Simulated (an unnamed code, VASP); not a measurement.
## CaF2 in VASP and in the unnamed code

Contents of INCAR:

```
SYSTEM = CaF2
  ALGO = Normal
  EDIFF = 1E-6
  ENCUT = 520
  GGA = PE
  ISIF = 2
  ISMEAR = 0
  LASPH = .True.
  LCHARG = .False.
  LREAL = .False.
  LWAVE = .False.
  NBANDS = 19
  NELM = 60
  PREC = Accurate
  SIGMA = 0.02
```

KPOINTS

```
k-points
0
Gamma
  8 8 8
  0 0 0
```

The input POSCAR:

```
CaF2
1.0
    0.0000000000      2.7312500000      2.7312500000
    2.7312500000      0.0000000000      2.7312500000
    2.7312500000      2.7312500000      0.0000000000
Ca F
1 2
Direct
    0.0342645309      0.0106270023      0.0685382151
    0.2500000000      0.2500000000      0.2500000000
    0.7500000000      0.7500000000      0.7500000000
```

Input for the unnamed code:

```yaml
crystal:
  lattice:
    - [0.0, 2.73125, 2.73125]
    - [2.73125, 0.0, 2.73125]
    - [2.73125, 2.73125, 0.0]
  atoms:
    - { symbol: Ca, position: [0.0342645309, 0.0106270023, 0.0685382151] }
    - { symbol: F, position: [0.25, 0.25, 0.25] }
    - { symbol: F, position: [0.75, 0.75, 0.75] }
basis:
  ecutwfc: 420
kpoints:
  mp_grid: { grid: [8, 8, 8] }
hamiltonian:
  xc: pbe
scf:
  occupations: { method: gaussian, width: 0.02 }
output:
  forces: true
  stress: true
  eigenvalues: true
```

Change from the starting cell: one atom moved.

Alike in both runs: task single point; functional PBE; k mesh 8 × 8 × 8; occupations gaussian, width 0.02 eV; no spin polarisation.

|  | VASP | unnamed code |
| --- | --- | --- |
| version | VASP 6.6.1 | unnamed code |
| potentials or method | VASP PAW PBE potentials, release 64 (Ca_sv, F), cutoff 520 eV | scalar-relativistic, plane waves, PAW |
| valence electrons in the cell | 24 | 24 |

|  | VASP | unnamed code | unnamed code less VASP |
| --- | --- | --- | --- |
| gap on the k mesh at the Fermi level (eV) | 7.15 | 7.17 | +0.021 |
| least direct gap on the mesh (eV) | 7.50 | 7.52 | +0.022 |
| pressure (GPa) | 8.9 | 8.4 | -0.49 |
| traceless stress, the component that is largest in VASP (GPa) | 5.12 | 4.87 | -0.244 |
| rms of the force components (eV/Å) | 1.153 | 1.096 | -0.0572 |

Atom by atom the forces differ by 0.057 eV/Å (rms over components).

Run times:

- unnamed code: 27 s of wall time on 1 thread (processor not recorded), started by `dft run input.yaml --threads 1 --pin off --max-ram 1331MiB --backend cpu --events-out ev --progress --plain --runs-dir out`.

Each time is that of a single run on a shared host, so it is rough. A run may also have computed things that aren't shown. The unnamed code was a development build. These times show the scale of the cost.
